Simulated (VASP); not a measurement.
# Nb (Im-3m) in VASP: notebook

Nb is run at these levels: PBEsol; tasks: single point, relaxation of cell and atoms.

All numbers are computed with VASP 6.6.1; they aren't measurements. Logs are shortened: lines on timing, memory, paths and dates and some standing lists are left out, and cuts for length are marked.

### 1 The cell of the first run

It takes space group Im-3m (No. 229, cubic). The conventional cell has a = 3.272 Å, b = 3.272 Å, c = 3.272 Å, α = 90.00°, β = 90.00°, γ = 90.00°. Nb (site symmetry m-3m) has 14 Nb at 2.83 to 3.27 Å within 3.7 Å.

### 2 Single point, PBEsol

File INCAR:

```
PREC = Accurate
ENCUT = 500
EDIFF = 1E-6
ISMEAR = 0
SIGMA = 0.1
LREAL = F
LASPH = T
NELM = 120
ALGO = Normal
ISIF = 2
LWAVE = F
LCHARG = F
GGA = PS
NBANDS = 12
GGA_COMPAT = F
```

File KPOINTS:

```
regular mesh
0
Gamma
  18 18 18
```

File POSCAR:

```
Nb
1.0
   -1.6362104427      1.6362104427      1.6362104427
    1.6362104427     -1.6362104427      1.6362104427
    1.6362104427      1.6362104427     -1.6362104427
Nb
1
Direct
    0.0000000000      0.0000000000      0.0000000000
```

Potentials or basis: VASP PAW PBE potentials, release 64 (Nb_sv).

Command:

```console
cat potpaw_PBE.64/Nb_sv/POTCAR > POTCAR
mpirun -np 1 vasp_std > vasp.out
```

OUTCAR:

```text
PREC = Accurate
   ENCUT = 500
   EDIFF = 1E-6
   ISMEAR = 0
   LREAL = F
   LASPH = T
   NELM = 120
   ISIF = 2
   GGA = PS

 ion  position               nearest neighbor table
   1  0.000  0.000  0.000-

  LATTYP: Found a body centered cubic cell.
 ALAT       =     3.2724208854

  Lattice vectors:

 A1 = (  -1.6362104427,   1.6362104427,   1.6362104427)
 A2 = (   1.6362104427,  -1.6362104427,   1.6362104427)
 A3 = (   1.6362104427,   1.6362104427,  -1.6362104427)

Analysis of symmetry for initial positions (statically):
=====================================================================
 Subroutine PRICEL returns:
 Original cell was already a primitive cell.

 Routine SETGRP: Setting up the symmetry group for a
 body centered cubic supercell.

 Subroutine GETGRP returns: Found 48 space group operations
 (whereof 48 operations were pure point group operations)
 out of a pool of 48 trial point group operations.

The static configuration has the point symmetry O_h .

Analysis of symmetry for dynamics (positions and initial velocities):
=====================================================================
 Subroutine PRICEL returns:
 Original cell was already a primitive cell.

 Routine SETGRP: Setting up the symmetry group for a
 body centered cubic supercell.

 Subroutine GETGRP returns: Found 48 space group operations
 (whereof 48 operations were pure point group operations)
 out of a pool of 48 trial point group operations.

The dynamic configuration has the point symmetry O_h .

 Subroutine INISYM returns: Found 48 space group operations
 (whereof 48 operations are pure point group operations),
 and found     1 'primitive' translations

----------------------------------------------------------------------------------------

                                     Primitive cell

  volume of cell :      17.5217

  direct lattice vectors                    reciprocal lattice vectors
    -1.636210443  1.636210443  1.636210443     0.000000000  0.305584164  0.305584164
     1.636210443 -1.636210443  1.636210443     0.305584164  0.000000000  0.305584164
     1.636210443  1.636210443 -1.636210443     0.305584164  0.305584164  0.000000000

  length of vectors
     2.833999619  2.833999619  2.833999619     0.432161269  0.432161269  0.432161269

  position of ions in fractional coordinates (direct lattice)
     0.000000000  0.000000000  0.000000000

  ion indices of the primitive-cell ions
   primitive index   ion index
                 1           1

----------------------------------------------------------------------------------------

 KPOINTS: regular mesh

Automatic generation of k-mesh.
 Grid dimensions read from file:
 generate k-points for:   18   18   18

 Generating k-lattice:

  Cartesian coordinates                     Fractional coordinates (reciprocal lattice)
     0.000000000  0.016976898  0.016976898     0.055555556  0.000000000  0.000000000
     0.016976898  0.000000000  0.016976898     0.000000000  0.055555556  0.000000000
     0.016976898  0.016976898  0.000000000     0.000000000  0.000000000  0.055555556

  Length of vectors
     0.024008959  0.024008959  0.024008959

  Shift w.r.t. Gamma in fractional coordinates (k-lattice)
     0.000000000  0.000000000  0.000000000

 Subroutine IBZKPT returns following result:
 ===========================================

 Found    195 irreducible k-points:

 Following reciprocal coordinates:
            Coordinates               Weight
  0.000000  0.000000  0.000000      1.000000
  0.055556  0.000000  0.000000     12.000000
  0.111111  0.000000  0.000000     12.000000
  0.166667  0.000000  0.000000     12.000000
  0.222222  0.000000  0.000000     12.000000
  0.277778  0.000000  0.000000     12.000000
[... 16 lines left out ...]
  0.333333  0.111111  0.000000     48.000000
  0.388889  0.111111  0.000000     48.000000
 [... further k-points ...]
   k-points           NKPTS =    195   k-points in BZ     NKDIM =    195   number of bands    NBANDS=     12
   number of dos      NEDOS =    301   number of ions     NIONS =      1
   total plane-waves  NPLWV =  13824
   dimension x,y,z NGX =    24 NGY =   24 NGZ =   24
   dimension x,y,z NGXF=    48 NGYF=   48 NGZF=   48
   ions per type =               1
   NGX,Y,Z   is equivalent  to a cutoff of  14.08, 14.08, 14.08 a.u.
   NGXF,Y,Z  is equivalent  to a cutoff of  28.16, 28.16, 28.16 a.u.
 SYSTEM =  unknown system
   PREC   = accura    normal or accurate (medium, high low for compatibility)
   ISTART =      0    job   : 0-new  1-cont  2-samecut
   ICHARG =      2    charge: 1-file 2-atom 10-const
   ISPIN  =      1    spin polarized calculation?
   LNONCOLLINEAR =      F non collinear calculations
   LSORBIT =      F    spin-orbit coupling
   LASPH  =      T    aspherical Exc in radial PAW
   ENCUT  =  500.0 eV  36.75 Ry    6.06 a.u.   5.17  5.17  5.17*2*pi/ulx,y,z
   NELM   =    120;   NELMIN=  2; NELMDL= -5     # of ELM steps
   EDIFF  = 0.1E-05   stopping-criterion for ELM
   LREAL  =      F    real-space projection
   EDIFFG = 0.1E-04   stopping-criterion for IOM
   NSW    =      0    number of steps for IOM
   IBRION =     -1    ionic relax: 0-MD 1-quasi-New 2-CG
   NFREE  =      0    steps in history (QN), initial steepest desc. (CG)
   ISIF   =      2    stress and relaxation
   ISYM   =      2    0-nonsym 1-usesym 2-fastsym
   POTIM  = 0.5000    time-step for ionic-motion
   TEBEG  =    0.0;   TEEND  =   0.0 temperature during run
   PSTRESS=    0.0 pullay stress
   NELECT =      13.0000    total number of electrons
   NUPDOWN=      -1.0000    fix difference up-down
   EMIN   =  10.00;   EMAX   =-10.00  energy-range for DOS
   EFERMI =   0.00;   METHOD = LEGACY
   ISMEAR =     0;   SIGMA  =   0.10  broadening in eV -4-tet -1-fermi 0-gaus
   EFERMI_NEDOS =   21; number of points for ismear=-14 and -15
   IALGO  =     38    algorithm
   IMIX   =      4    mixing-type and parameters
     AMIX     =   0.40;   BMIX     =  1.00
     AMIX_MAG =   1.60;   BMIX_MAG =  1.00
  volume/ion in A,a.u.               =      17.52       118.24
  Fermi-wavevector in a.u.,A,eV,Ry     =   1.482052  2.800672 29.884901  2.196478
  Thomas-Fermi vector in A             =   2.595886
   LORBIT       =      0    0 simple, 1 ext, 2 COOP (PROOUT), +10 PAW based schemes
   GGA     = PS    functional components
   LHFCALC =     F    Hartree Fock is set to
   AEXX    =    0.0000 exact exchange contribution
   IVDW    =     0    specifies the selected vdW correction
   LEPSILON=     F    determine dielectric tensor
   LRPA    =     F    only Hartree local field effects (RPA)
 non-spin polarized calculation
 Gauss-broadening in eV      SIGMA  =   0.10
  energy-cutoff  :      500.00
  volume of cell :       17.52
 maximum number of plane-waves:       466
 NGX is ok and might be reduce to    24

 number of electron      13.0000001 magnetization

 Free energy of the ion-electron system (eV)
  ---------------------------------------------------
  ext. energy  EPLUGINS =         0.00000000
  ---------------------------------------------------
  free energy    TOTEN  =       -10.95523296 eV

  energy without entropy =      -10.94736572  energy(sigma->0) =      -10.95129934

 E-fermi :  11.4170     XC(G=0): -12.7733

 val. band max:       11.4147099147   @ k =   0.2778   0.1111   0.0556
 cond. band min:      11.4187855778   @ k =   0.3333   0.1667   0.1667
 fundamental gap:      0.0040756630
 Fermi energy:        11.4170251418

 k-point     1 :       0.0000    0.0000    0.0000
  band No.  band energies     occupation
      1     -42.8045      2.00000
      2     -18.0576      2.00000
      3     -18.0576      2.00000
      4     -18.0576      2.00000
      5       5.4114      2.00000
      6      11.7892      0.00000
      7      11.7892      0.00000
      8      11.7892      0.00000
      9      14.7923      0.00000
     10      14.7923      0.00000
     11      25.7201      0.00000
     12      25.7201      0.00000

 k-point     2 :       0.0556    0.0000    0.0000
  band No.  band energies     occupation
      1     -42.7964      2.00000
      2     -18.1065      2.00000
      3     -18.0723      2.00000
      4     -18.0581      2.00000
      5       5.5442      2.00000
      6      11.7061      0.00004
      7      11.7701      0.00000
      8      11.9161      0.00000
      9      14.6604      0.00000
     10      14.7918      0.00000
     11      25.8325      0.00000
     12      25.9493      0.00000

 k-point     3 :       0.1111    0.0000    0.0000
  band No.  band energies     occupation
      1     -42.7729      2.00000
      2     -18.2456      2.00000
      3     -18.1144      2.00000
      4     -18.0593      2.00000
      5       5.9239      2.00000
      6      11.4769      0.39745
      7      11.6894      0.00012
      8      12.2927      0.00000
      9      14.3807      0.00000
     10      14.7977      0.00000
     11      26.1123      0.00000
     12      26.6150      0.00000

 k-point     4 :       0.1667    0.0000    0.0000
  band No.  band energies     occupation
      1     -42.7366      2.00000
      2     -18.4543      2.00000
      3     -18.1783      2.00000
      4     -18.0613      2.00000
      5       6.4892      2.00000
      6      11.1509      1.99983
      7      11.5158      0.16237
      8      12.9046      0.00000
      9      14.1817      0.00000
     10      14.8267      0.00000
     11      26.3563      0.00000
     12      27.6728      0.00000

 k-point     5 :       0.2222    0.0000    0.0000
  band No.  band energies     occupation
      1     -42.6919      2.00000
      2     -18.7036      2.00000
      3     -18.2556      2.00000
      4     -18.0638      2.00000
      5       7.1151      2.00000
      6      10.7848      2.00000
      7      11.3358      1.74955
      8      13.7255      0.00000
      9      14.1895      0.00000
     10      14.8962      0.00000
     11      26.2183      0.00000
     12      27.9507      0.00000
[... 228 lines left out ...]
      1     -42.6290      2.00000
      2     -18.9941      2.00000
      3     -18.3544      2.00000
      4     -18.1257      2.00000
      5       7.9449      2.00000
      6      10.4379      2.00000
      7      10.9719      2.00000
      8      14.0252      0.00000
      9      15.2581      0.00000
     10      15.3900      0.00000
     11      25.9260      0.00000
     12      27.2575      0.00000

 k-point    22 :       0.2778    0.1111    0.0000
  band No.  band energies     occupation
      1     -42.5861      2.00000
      2     -19.1942      2.00000
      3     -18.4456      2.00000
      4     -18.1310      2.00000
      5       8.1397      2.00000
      6      10.1574      2.00000
      7      11.3567      1.60666
      8      14.2923      0.00000
      9      15.4666      0.00000
     10      16.4566      0.00000
     11      24.9906      0.00000
     12      26.2964      0.00000

 k-point    23 :       0.3333    0.1111    0.0000
  band No.  band energies     occupation
      1     -42.5509      2.00000
      2     -19.3537      2.00000
      3     -18.5203      2.00000
      4     -18.1349      2.00000
      5       8.0857      2.00000
      6       9.9524      2.00000
      7      12.0145      0.00000
      8      14.5676      0.00000
      9      15.6165      0.00000
     10      17.5617      0.00000
     11      24.2192      0.00000
     12      25.1231      0.00000

 k-point    24 :       0.3889    0.1111    0.0000
  band No.  band energies     occupation
      1     -42.5277      2.00000
      2     -19.4563      2.00000
      3     -18.5690      2.00000
      4     -18.1373      2.00000
      5       7.9814      2.00000
      6       9.8266      2.00000
      7      12.6243      0.00000
      8      14.6899      0.00000
      9      15.8246      0.00000
     10      18.4317      0.00000
     11      23.6485      0.00000
     12      24.2246      0.00000

 [... further k-points ...]

------------------------ aborting loop because EDIFF is reached ----------------------------------------

  FORCE on cell =-STRESS in cart. coord.  units (eV):
  Direction    XX          YY          ZZ          XY          YZ          ZX
  --------------------------------------------------------------------------------------
  -------------------------------------------------------------------------------------
  Total       -0.0393418     -0.0393418     -0.0393418      0.0000000      0.0000000      0.0000000
  in kB       -3.5973912     -3.5973912     -3.5973912      0.0000000      0.0000000      0.0000000
  external PRESSURE =      -3.5973912 kB  Pullay stress =       0.0000000 kB

 VOLUME and BASIS-vectors are now :
 -----------------------------------------------------------------------------
  energy-cutoff  :      500.00
  volume of cell :       17.52
      direct lattice vectors                 reciprocal lattice vectors
    -1.636210443  1.636210443  1.636210443     0.000000000  0.305584164  0.305584164
     1.636210443 -1.636210443  1.636210443     0.305584164  0.000000000  0.305584164
     1.636210443  1.636210443 -1.636210443     0.305584164  0.305584164  0.000000000

 POSITION                                       TOTAL-FORCE (eV/Angst)
 -----------------------------------------------------------------------------------
      0.00000      0.00000      0.00000         0.000000     -0.000000      0.000000
 -----------------------------------------------------------------------------------
    total drift:                                0.000000      0.000000     -0.000000

  FREE ENERGIE OF THE ION-ELECTRON SYSTEM (eV)
  ---------------------------------------------------
  free  energy   TOTEN  =       -10.9552329604 eV

  energy  without entropy=      -10.9473657244  energy(sigma->0) =      -10.95129934
```

It took 21 s on 1 thread of Intel Xeon 8481C, shared host; peak memory 0.17 GiB.

Results:

| Item | Value |
| --- | --- |
| Free energy | -10.9552 eV |
| Pressure | -0.4 GPa |
| Band gap on the k mesh | zero (an odd number of electrons rules out a gap without spin polarisation) |

Levels at points of the mesh, in eV from the Fermi level:
| k point | band 2 | band 3 | band 4 | band 5 | band 6 | band 7 | band 8 | band 9 | band 10 | band 11 |
| --- | --- | --- | --- | --- | --- | --- | --- | --- | --- | --- |
| (0.00, 0.00, 0.00) | -29.47 | -29.47 | -29.47 | -6.01 | 0.37 | 0.37 | 0.37 | 3.38 | 3.38 | 14.30 |
| (0.50, 0.00, 0.00) | -30.97 | -29.94 | -29.49 | -3.84 | -1.73 | 2.44 | 3.43 | 4.13 | 6.66 | 11.71 |
| (0.50, 0.50, 0.50) | -30.49 | -30.49 | -30.49 | -3.88 | -3.88 | 5.85 | 5.85 | 5.85 | 9.30 | 9.30 |

Caveat: the PAW data sets were made with another functional, which shifts forces and pressure a little.

### 3 Relaxation of cell and atoms, PBEsol

This run uses another cell than the first one, of 17.48 Å³/atom.

File INCAR:

```
SYSTEM = Nb
PREC = Accurate ; ENCUT = 500
EDIFF = 1E-7 ; ISMEAR = 0
SIGMA = 0.1 ; LREAL = .FALSE.
LASPH = .TRUE. ; NELM = 120
ALGO = Normal ; ISIF = 3
LWAVE = .FALSE. ; LCHARG = .FALSE.
GGA = PS ; IBRION = 2
NSW = 100 ; EDIFFG = -0.002
GGA_COMPAT = .FALSE. ; NELMIN = 4
```

File KPOINTS:

```
regular mesh
0
G
  18 18 18
  0 0 0
```

File POSCAR:

```
Nb
1.0
   -1.6350000000      1.6350000000      1.6350000000
    1.6350000000     -1.6350000000      1.6350000000
    1.6350000000      1.6350000000     -1.6350000000
Nb
1
Direct
    0.0000000000      0.0000000000      0.0000000000
```

Potentials or basis: VASP PAW PBE potentials, release 64 (Nb_sv).

Command:

```console
cat potpaw_PBE.64/Nb_sv/POTCAR > POTCAR
mpirun -np 1 vasp_std > vasp.out
```

OUTCAR:

```text
SYSTEM = Nb
   PREC = Accurate
   ENCUT = 500
   EDIFF = 1E-7
   ISMEAR = 0
   LREAL = .FALSE.
   LASPH = .TRUE.
   NELM = 120
   ISIF = 3
   GGA = PS
   IBRION = 2
   NSW = 100
   EDIFFG = -0.002
   NELMIN = 4

 ion  position               nearest neighbor table
   1  0.000  0.000  0.000-

  LATTYP: Found a body centered cubic cell.
 ALAT       =     3.2700000000

  Lattice vectors:

 A1 = (  -1.6350000000,   1.6350000000,   1.6350000000)
 A2 = (   1.6350000000,  -1.6350000000,   1.6350000000)
 A3 = (   1.6350000000,   1.6350000000,  -1.6350000000)

Analysis of symmetry for initial positions (statically):
=====================================================================
 Subroutine PRICEL returns:
[... 256 lines left out ...]
 Fermi energy:        11.4460965246

 k-point     1 :       0.0000    0.0000    0.0000
  band No.  band energies     occupation
      1     -42.7737      2.00000
      2     -18.0221      2.00000
      3     -18.0221      2.00000
      4     -18.0221      2.00000
      5       5.4366      2.00000
      6      11.8170      0.00000
      7      11.8170      0.00000
      8      11.8170      0.00000
      9      14.8268      0.00000
     10      14.8268      0.00000
[... 287 lines left out ...]
 k-point    24 :       0.3889    0.1111    0.0000
  band No.  band energies     occupation
      1     -42.4948      2.00000
      2     -19.4295      2.00000
      3     -18.5366      2.00000
      4     -18.1024      2.00000
      5       8.0026      2.00000
      6       9.8495      2.00000
      7      12.6591      0.00000
      8      14.7251      0.00000
      9      15.8636      0.00000
     10      18.4775      0.00000

 [... further k-points ...]

------------------------ aborting loop because EDIFF is reached ----------------------------------------

  FORCE on cell =-STRESS in cart. coord.  units (eV):
  Direction    XX          YY          ZZ          XY          YZ          ZX
  --------------------------------------------------------------------------------------
  -------------------------------------------------------------------------------------
  Total        0.0010772      0.0010772      0.0010772     -0.0000000      0.0000000     -0.0000000
  in kB        0.0986968      0.0986968      0.0986968     -0.0000000      0.0000000     -0.0000000
  external PRESSURE =       0.0986968 kB  Pullay stress =       0.0000000 kB
[... 16 lines left out ...]
  FREE ENERGIE OF THE ION-ELECTRON SYSTEM (eV)
  ---------------------------------------------------
  free  energy   TOTEN  =       -10.9552266253 eV

  energy  without entropy=      -10.9473887749  energy(sigma->0) =      -10.95130770

 reached required accuracy - stopping structural energy minimisation
```

OSZICAR:

```text
N       E                     dE             d eps       ncg     rms          rms(c)
DAV:   1     0.111260023149E+03    0.11126E+03   -0.74157E+03  3924   0.127E+03
DAV:   2    -0.633770260611E+01   -0.11760E+03   -0.11488E+03  4246   0.438E+02
[... 21 lines left out ...]
DAV:   1    -0.109552403034E+02   -0.14229E-04   -0.41760E-04  4790   0.327E-01    0.304E-02
DAV:   2    -0.109552268116E+02    0.13492E-04   -0.31761E-05  5796   0.812E-02    0.840E-03
DAV:   3    -0.109552253483E+02    0.14633E-05   -0.10125E-05  6024   0.360E-02    0.489E-03
DAV:   4    -0.109552259012E+02   -0.55286E-06   -0.32226E-07  4162   0.623E-03    0.271E-03
DAV:   5    -0.109552265777E+02   -0.67657E-06   -0.86837E-07  5896   0.640E-03    0.120E-03
DAV:   6    -0.109552266253E+02   -0.47604E-07   -0.11149E-08  2100   0.165E-03
   3 F= -.10955227E+02 E0= -.10951308E+02  d E =-.630468E-06
```

CONTCAR:

```text
Nb
   1.00000000000000
    -1.6351222234868430    1.6351222234868430    1.6351222234868430
     1.6351222234868430   -1.6351222234868430    1.6351222234868430
     1.6351222234868430    1.6351222234868430   -1.6351222234868430
  Nb
     1
Direct
     0.0000000000000000    0.0000000000000000    0.0000000000000000

  0.00000000E+00  0.00000000E+00  0.00000000E+00
```

Wall time 46 s (1 thread of Intel Xeon 8481C, shared host); peak memory 0.17 GiB.

What came out:

| Quantity | Value |
| --- | --- |
| Free energy | -10.9552 eV |
| Relaxed volume | 17.49 Å³/atom |
| Relaxed cell | a = 2.832 Å, b = 2.832 Å, c = 2.832 Å, α = 109.47°, β = 109.47°, γ = 109.47° |
| Space group after relaxing (to 0.1 Å) | Im-3m (No. 229) |
| Energy gained by relaxing | 0.0 meV/atom |
| Ionic steps | 3 |
| Pressure after relaxing | 0.0 GPa |
| Band gap on the k mesh | zero (an odd number of electrons rules out a gap without spin polarisation) |

Final structure:
```xyz
1
Lattice="-1.6351 1.6351 1.6351 1.6351 -1.6351 1.6351 1.6351 1.6351 -1.6351" Properties=species:S:1:pos:R:3 pbc="T T T"
Nb    0.0000    0.0000    0.0000
```

Caveat: the PAW data sets were made with another functional, which shifts forces and pressure a little.
